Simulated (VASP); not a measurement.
# WS2 (R3m) in VASP: further runs

The runs below take WS2 through single point, with PBE+D3(BJ).

All numbers are computed with VASP 6.6.1; they aren't measurements. Logs are shortened: lines on timing, memory, paths and dates and some standing lists are left out, and cuts for length are marked.

**1. The cell of the first run**

The structure is trigonal, space group R3m (No. 160). The conventional cell has a = 3.063 Å, b = 3.063 Å, c = 18.119 Å, α = 90.00°, β = 90.00°, γ = 120.00°. W (site symmetry 3m) has 6 S at 2.37 Å and 6 W at 3.06 Å within 3.1 Å. S (site symmetry 3m) has 3 W at 2.37 Å and 7 S at 3.06 to 3.15 Å within 3.2 Å. Within 3.2 Å of S (site symmetry 3m) lie 3 W at 2.37 Å and 7 S at 3.06 to 3.15 Å.

**2. Single point, PBE+D3(BJ)**

INCAR

```
PREC = Accurate
ENCUT = 520
EDIFF = 1E-6
ISMEAR = 0
SIGMA = 0.05
LREAL = False
LASPH = True
NELM = 100
ALGO = Normal
ISIF = 2
LWAVE = False
LCHARG = False
GGA = PE
IVDW = 12
NBANDS = 20
```

KPOINTS

```
regular mesh
0
Gamma
  12 12 12
```

POSCAR

```
WS2
1.0
    1.5312500000      0.8840675997      6.0395756060
   -1.5312500000      0.8840675997      6.0395756060
    0.0000000000     -1.7681351994      6.0395756060
W S
1 2
Direct
    0.9993440419      0.9993440419      0.9993440419
    0.7527816504      0.7527816504      0.7527816504
    0.5791743077      0.5791743077      0.5791743077
```

Potentials or basis: VASP PAW PBE potentials, release 64 (W_sv, S).

On the command line:

```sh
$ cat potpaw_PBE.64/W_sv/POTCAR potpaw_PBE.64/S/POTCAR > POTCAR
$ mpirun -np 1 vasp_std > vasp.out
```

OUTCAR:

```text
PREC = Accurate
   ENCUT = 520
   EDIFF = 1E-6
   ISMEAR = 0
   LREAL = False
   LASPH = True
   NELM = 100
   ISIF = 2
   GGA = PE
   IVDW = 12
 IVDW          = 12

 ion  position               nearest neighbor table
   1  0.999  0.999  0.999-   2 2.37   2 2.37   2 2.37   3 2.37   3 2.37   3 2.37
   2  0.753  0.753  0.753-   1 2.37   1 2.37   1 2.37
   3  0.579  0.579  0.579-   1 2.37   1 2.37   1 2.37

  LATTYP: Found a trigonal (rhomboedric) cell.
 ALAT       =     6.2930736198
 COS(alpha) =     0.8815877661

  Lattice vectors:

 A1 = (   1.5312500000,   0.8840675997,   6.0395756060)
 A2 = (  -1.5312500000,   0.8840675997,   6.0395756060)
 A3 = (   0.0000000000,  -1.7681351994,   6.0395756060)

Analysis of symmetry for initial positions (statically):
=====================================================================
 Subroutine PRICEL returns:
 Original cell was already a primitive cell.

 Routine SETGRP: Setting up the symmetry group for a
 trigonal (rhombohedral) supercell.

 Subroutine GETGRP returns: Found  6 space group operations
 (whereof  6 operations were pure point group operations)
 out of a pool of 12 trial point group operations.

The static configuration has the point symmetry C_3v.

Analysis of symmetry for dynamics (positions and initial velocities):
=====================================================================
 Subroutine PRICEL returns:
 Original cell was already a primitive cell.

 Routine SETGRP: Setting up the symmetry group for a
 trigonal (rhombohedral) supercell.

 Subroutine GETGRP returns: Found  6 space group operations
 (whereof  6 operations were pure point group operations)
 out of a pool of 12 trial point group operations.

The dynamic configuration has the point symmetry C_3v.

 Subroutine INISYM returns: Found  6 space group operations
 (whereof  6 operations are pure point group operations),
 and found     1 'primitive' translations

----------------------------------------------------------------------------------------

                                     Primitive cell

  volume of cell :      49.0557

  direct lattice vectors                    reciprocal lattice vectors
     1.531250000  0.884067600  6.039575606     0.326530612  0.188522537  0.055191516
    -1.531250000  0.884067600  6.039575606    -0.326530612  0.188522537  0.055191516
     0.000000000 -1.768135199  6.039575606     0.000000000 -0.377045074  0.055191516

  length of vectors
     6.293073620  6.293073620  6.293073620     0.381063106  0.381063106  0.381063106

  position of ions in fractional coordinates (direct lattice)
     0.999344042  0.999344042  0.999344042
     0.752781650  0.752781650  0.752781650
     0.579174308  0.579174308  0.579174308

  ion indices of the primitive-cell ions
   primitive index   ion index
                 1           1
                 2           2
                 3           3

----------------------------------------------------------------------------------------

 KPOINTS: regular mesh

Automatic generation of k-mesh.
 Grid dimensions read from file:
 generate k-points for:   12   12   12

 Generating k-lattice:

  Cartesian coordinates                     Fractional coordinates (reciprocal lattice)
     0.027210884  0.015710211  0.004599293     0.083333333  0.000000000  0.000000000
    -0.027210884  0.015710211  0.004599293     0.000000000  0.083333333  0.000000000
     0.000000000 -0.031420423  0.004599293     0.000000000  0.000000000  0.083333333

  Length of vectors
     0.031755259  0.031755259  0.031755259

  Shift w.r.t. Gamma in fractional coordinates (k-lattice)
     0.000000000  0.000000000  0.000000000

 Subroutine IBZKPT returns following result:
 ===========================================

 Found    189 irreducible k-points:

 Following reciprocal coordinates:
            Coordinates               Weight
  0.000000  0.000000  0.000000      1.000000
  0.083333 -0.000000 -0.000000      6.000000
  0.166667  0.000000 -0.000000      6.000000
  0.250000  0.000000 -0.000000      6.000000
  0.333333  0.000000 -0.000000      6.000000
  0.416667 -0.000000  0.000000      6.000000
[... 16 lines left out ...]
  0.500000  0.166667 -0.000000     12.000000
 -0.416667  0.166667 -0.000000     12.000000
 [... further k-points ...]
   k-points           NKPTS =    189   k-points in BZ     NKDIM =    189   number of bands    NBANDS=     20
   number of dos      NEDOS =    301   number of ions     NIONS =      3
   total plane-waves  NPLWV = 110592
   dimension x,y,z NGX =    48 NGY =   48 NGZ =   48
   dimension x,y,z NGXF=    96 NGYF=   96 NGZF=   96
   ions per type =               1   2
   NGX,Y,Z   is equivalent  to a cutoff of  12.68, 12.68, 12.68 a.u.
   NGXF,Y,Z  is equivalent  to a cutoff of  25.36, 25.36, 25.36 a.u.
 SYSTEM =  unknown system
   PREC   = accura    normal or accurate (medium, high low for compatibility)
   ISTART =      0    job   : 0-new  1-cont  2-samecut
   ICHARG =      2    charge: 1-file 2-atom 10-const
   ISPIN  =      1    spin polarized calculation?
   LNONCOLLINEAR =      F non collinear calculations
   LSORBIT =      F    spin-orbit coupling
   LASPH  =      T    aspherical Exc in radial PAW
   ENCUT  =  520.0 eV  38.22 Ry    6.18 a.u.  11.70 11.70 11.70*2*pi/ulx,y,z
   NELM   =    100;   NELMIN=  2; NELMDL= -5     # of ELM steps
   EDIFF  = 0.1E-05   stopping-criterion for ELM
   LREAL  =      F    real-space projection
   EDIFFG = 0.1E-04   stopping-criterion for IOM
   NSW    =      0    number of steps for IOM
   IBRION =     -1    ionic relax: 0-MD 1-quasi-New 2-CG
   NFREE  =      0    steps in history (QN), initial steepest desc. (CG)
   ISIF   =      2    stress and relaxation
   ISYM   =      2    0-nonsym 1-usesym 2-fastsym
   POTIM  = 0.5000    time-step for ionic-motion
   TEBEG  =    0.0;   TEEND  =   0.0 temperature during run
   PSTRESS=    0.0 pullay stress
   NELECT =      26.0000    total number of electrons
   NUPDOWN=      -1.0000    fix difference up-down
   EMIN   =  10.00;   EMAX   =-10.00  energy-range for DOS
   EFERMI =   0.00;   METHOD = LEGACY
   ISMEAR =     0;   SIGMA  =   0.05  broadening in eV -4-tet -1-fermi 0-gaus
   EFERMI_NEDOS =   21; number of points for ismear=-14 and -15
   IALGO  =     38    algorithm
   IMIX   =      4    mixing-type and parameters
     AMIX     =   0.40;   BMIX     =  1.00
     AMIX_MAG =   1.60;   BMIX_MAG =  1.00
  volume/ion in A,a.u.               =      16.35       110.35
  Fermi-wavevector in a.u.,A,eV,Ry     =   1.324859  2.503620 23.881630  1.755250
  Thomas-Fermi vector in A             =   2.454362
   LORBIT       =      0    0 simple, 1 ext, 2 COOP (PROOUT), +10 PAW based schemes
   GGA     = PE    functional components
   LHFCALC =     F    Hartree Fock is set to
   AEXX    =    0.0000 exact exchange contribution
   IVDW    =    12    specifies the selected vdW correction
   LEPSILON=     F    determine dielectric tensor
   LRPA    =     F    only Hartree local field effects (RPA)
 non-spin polarized calculation
 Gauss-broadening in eV      SIGMA  =   0.05
  energy-cutoff  :      520.00
  volume of cell :       49.06
 maximum number of plane-waves:      1336
   NGX = 23   NGY = 23   NGZ = 23

 number of electron      25.9999999 magnetization

 Free energy of the ion-electron system (eV)
  ---------------------------------------------------
  ext. energy  EPLUGINS =         0.00000000
  ---------------------------------------------------
  free energy    TOTEN  =       -23.38133812 eV

  energy without entropy =      -23.38133812  energy(sigma->0) =      -23.38133812

 E-fermi :   8.9031     XC(G=0): -11.4039

 val. band max:        8.4636354320   @ k =   0.5000   0.5000   0.5000
 cond. band min:       9.4251005618   @ k =  -0.1667   0.1667   0.0000
 fundamental gap:      0.9614651298
 Fermi energy:         8.9030792176

 k-point     1 :       0.0000    0.0000    0.0000
  band No.  band energies     occupation
      1     -65.9565      2.00000
      2     -30.3136      2.00000
      3     -30.0187      2.00000
      4     -30.0187      2.00000
      5      -7.5919      2.00000
      6      -5.4216      2.00000
[... 12 lines left out ...]
     19      16.7052      0.00000
     20      17.5083      0.00000

 k-point     2 :       0.0833   -0.0000   -0.0000
  band No.  band energies     occupation
      1     -65.9546      2.00000
      2     -30.3072      2.00000
      3     -30.0535      2.00000
      4     -30.0267      2.00000
      5      -7.4566      2.00000
      6      -5.3829      2.00000
[... 12 lines left out ...]
     19      17.1575      0.00000
     20      17.4693      0.00000

 k-point     3 :       0.1667    0.0000   -0.0000
  band No.  band energies     occupation
      1     -65.9492      2.00000
      2     -30.2897      2.00000
      3     -30.1475      2.00000
      4     -30.0483      2.00000
      5      -7.0694      2.00000
      6      -5.2717      2.00000
[... 12 lines left out ...]
     19      17.1663      0.00000
     20      17.8816      0.00000

 k-point     4 :       0.2500    0.0000   -0.0000
  band No.  band energies     occupation
      1     -65.9419      2.00000
      2     -30.2736      2.00000
      3     -30.2656      2.00000
      4     -30.0777      2.00000
      5      -6.4860      2.00000
      6      -5.1049      2.00000
[... 12 lines left out ...]
     19      16.8898      0.00000
     20      17.8901      0.00000

 k-point     5 :       0.3333    0.0000   -0.0000
  band No.  band energies     occupation
      1     -65.9345      2.00000
      2     -30.3972      2.00000
      3     -30.2414      2.00000
      4     -30.1069      2.00000
      5      -5.8074      2.00000
      6      -4.9176      2.00000
[... 12 lines left out ...]
     19      16.1413      0.00000
     20      16.6834      0.00000
[... 353 lines left out ...]
      6      -5.0628      2.00000
[... 12 lines left out ...]
     19      17.0355      0.00000
     20      17.8409      0.00000

 k-point    22 :       0.4167    0.1667   -0.0000
  band No.  band energies     occupation
      1     -65.9319      2.00000
      2     -30.3967      2.00000
      3     -30.2326      2.00000
      4     -30.1648      2.00000
      5      -5.5026      2.00000
      6      -4.8691      2.00000
[... 12 lines left out ...]
     19      16.7616      0.00000
     20      17.3232      0.00000

 k-point    23 :       0.5000    0.1667   -0.0000
  band No.  band energies     occupation
      1     -65.9272      2.00000
      2     -30.4563      2.00000
      3     -30.2172      2.00000
      4     -30.2014      2.00000
      5      -4.9716      2.00000
      6      -4.6963      2.00000
[... 12 lines left out ...]
     19      16.6609      0.00000
     20      17.2109      0.00000

 k-point    24 :      -0.4167    0.1667   -0.0000
  band No.  band energies     occupation
      1     -65.9255      2.00000
      2     -30.4778      2.00000
      3     -30.2150      2.00000
      4     -30.2116      2.00000
      5      -4.7528      2.00000
      6      -4.6280      2.00000
[... 12 lines left out ...]
     19      17.0296      0.00000
     20      17.1246      0.00000

 [... further k-points ...]

------------------------ aborting loop because EDIFF is reached ----------------------------------------

 Edisp (eV)   -1.39537

 E8    (eV) :    -0.5868

  FORCE on cell =-STRESS in cart. coord.  units (eV):
  Direction    XX          YY          ZZ          XY          YZ          ZX
  --------------------------------------------------------------------------------------
  -------------------------------------------------------------------------------------
  Total       4.05033     4.05033     2.41059     0.00000     0.00000     0.00000
  in kB     132.28530   132.28530    78.73082     0.00000     0.00000     0.00000
  external pressure =      114.43 kB  Pullay stress =        0.00 kB

 VOLUME and BASIS-vectors are now :
 -----------------------------------------------------------------------------
  energy-cutoff  :      520.00
  volume of cell :       49.06
      direct lattice vectors                 reciprocal lattice vectors
     1.531250000  0.884067600  6.039575606     0.326530612  0.188522537  0.055191516
    -1.531250000  0.884067600  6.039575606    -0.326530612  0.188522537  0.055191516
     0.000000000 -1.768135199  6.039575606     0.000000000 -0.377045074  0.055191516

 POSITION                                       TOTAL-FORCE (eV/Angst)
 -----------------------------------------------------------------------------------
      0.00000      0.00000     18.10684         0.000000     -0.000000      0.000378
      0.00000      0.00000     13.63945         0.000000      0.000000      0.743289
      0.00000      0.00000     10.49390         0.000000     -0.000000     -0.743667
 -----------------------------------------------------------------------------------
    total drift:                               -0.000000     -0.000000     -0.000207

  FREE ENERGIE OF THE ION-ELECTRON SYSTEM (eV)
  ---------------------------------------------------
  free  energy   TOTEN  =       -24.7767061713 eV

  energy  without entropy=      -24.7767061713  energy(sigma->0) =      -24.77670617
```

Run time: 3 min. Hardware: 1 thread of Intel Xeon 6975P-C (Granite Rapids), shared host; peak memory 0.43 GiB.

What came out:

- Free energy: -24.7767 eV
- Pressure: 11.4 GPa
- Largest force: 0.744 eV/Å
- Band gap on the k mesh: 0.96 eV (least direct gap 2.31 eV)
- Dispersion energy per atom: -0.465 eV

Forces in eV/Å, atoms in the order of the input:
```
W    0.000  0.000  0.000
S    0.000  0.000  0.743
S    0.000  0.000 -0.744
```

Levels at points of the mesh, in eV from the valence-band top:
```
           k point  band 10  band 11  band 12  band 13  band 14  band 15  band 16  band 17
(0.00, 0.00, 0.00)    -2.07    -2.07    -1.59    -1.53     2.53     2.53     2.82     2.82
(0.50, 0.00, 0.00)    -4.15    -2.71    -1.80    -1.54     2.80     2.84     3.97     4.11
(0.50, 0.50, 0.00)    -4.04    -3.44    -1.81    -1.55     2.79     3.02     3.51     4.77
(0.50, 0.50, 0.50)    -3.43    -2.03    -2.03     0.00     2.60     2.60     2.69     2.69
```

Caveat: the stress differs along the axes, from 8 to 13 GPa; spin-orbit coupling is left out, which moves the levels of the heavy elements. A k mesh can miss the band edges.

(Continued in part 2 of 2.)
